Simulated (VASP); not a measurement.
Write the native input for VASP 6.6.1 that does the following.

```
Task                    : single point
Functional              : PBE
Potentials or basis     : VASP PAW PBE potentials, release 64 (Zn, Au)
Cutoff                  : 520 eV
k mesh                  : 14 × 14 × 14
Occupations             : gaussian, width 0.1 eV
Spin                    : non-collinear spin, zero start, spin-orbit coupling
Starting moments        : [[0.0, 0.0, 0.0], [0.0, 0.0, 0.0]] μB
Dipole correction       : no
k mesh for the DOS      : 21 × 21 × 21
Occupations for the DOS : tetrahedron
Further INCAR settings  : ALGO = Fast; EDIFF = 1e-07
```

ZnAu:

```
Zn Au
1.0
     3.18670    0.00000    0.00000
     0.00000    3.18670    0.00000
     0.00000    0.00000    3.18670
Zn Au
1 1
Direct
  0.50000 0.50000 0.50000
  0.00000 0.00000 0.00000
```

These files were run (other wordings do the same):

POSCAR

```
ZnAu
1.0
    3.1866968935      0.0000000000      0.0000000000
    0.0000000000      3.1866968935      0.0000000000
    0.0000000000      0.0000000000      3.1866968935
Zn Au
1 1
Direct
    0.5000000000      0.5000000000      0.5000000000
    0.0000000000      0.0000000000      0.0000000000
```

INCAR.step1

```
  PREC = Accurate
  ENCUT = 520
  EDIFF = 1E-7
  ISMEAR = 0
  SIGMA = 0.1
  LREAL = F
  LASPH = T
  NELM = 150
  ALGO = Fast
  ISIF = 2
  LWAVE = F
  LCHARG = T
  MAGMOM = 0 0 0 0 0 0
  LSORBIT = T
  GGA_COMPAT = F
  LORBMOM = T
  LMAXMIX = 4
  GGA = PE
  NBANDS = 35
```

KPOINTS.step1

```
Automatic mesh
0
Gamma
  14 14 14
```

INCAR.step2

```
  PREC = Accurate
  ENCUT = 520
  EDIFF = 1E-7
  ISMEAR = -5
  SIGMA = 0.1
  LREAL = F
  LASPH = T
  NELM = 150
  ALGO = Fast
  ISIF = 2
  LWAVE = F
  LCHARG = F
  MAGMOM = 0 0 0 0 0 0
  LORBIT = 11
  LSORBIT = T
  GGA_COMPAT = F
  LORBMOM = T
  LMAXMIX = 4
  GGA = PE
  NEDOS = 1001
  ICHARG = 11
```

KPOINTS.step2

```
Automatic mesh
0
Gamma
  21 21 21
```

Potentials or basis: VASP PAW PBE potentials, release 64 (Zn, Au).

Launch:

```sh
$ cat potpaw_PBE.64/Zn/POTCAR potpaw_PBE.64/Au/POTCAR > POTCAR
$ cp INCAR.step1 INCAR
$ cp KPOINTS.step1 KPOINTS
$ mpirun -np 1 vasp_ncl > vasp.out
$ cp INCAR.step2 INCAR
$ cp KPOINTS.step2 KPOINTS
$ mpirun -np 1 vasp_ncl > vasp.out
```

Results of the run:

| Property | Result |
| --- | --- |
| Net moment | 0.00 μB per cell |
| Valence electrons inside the program's atomic spheres | Zn 10.70; Au 9.68 |

Wall time 9.6 min on 1 thread of Oxide Virtual Turin-like Processor, with other jobs on the host, peak memory 0.47 GiB.
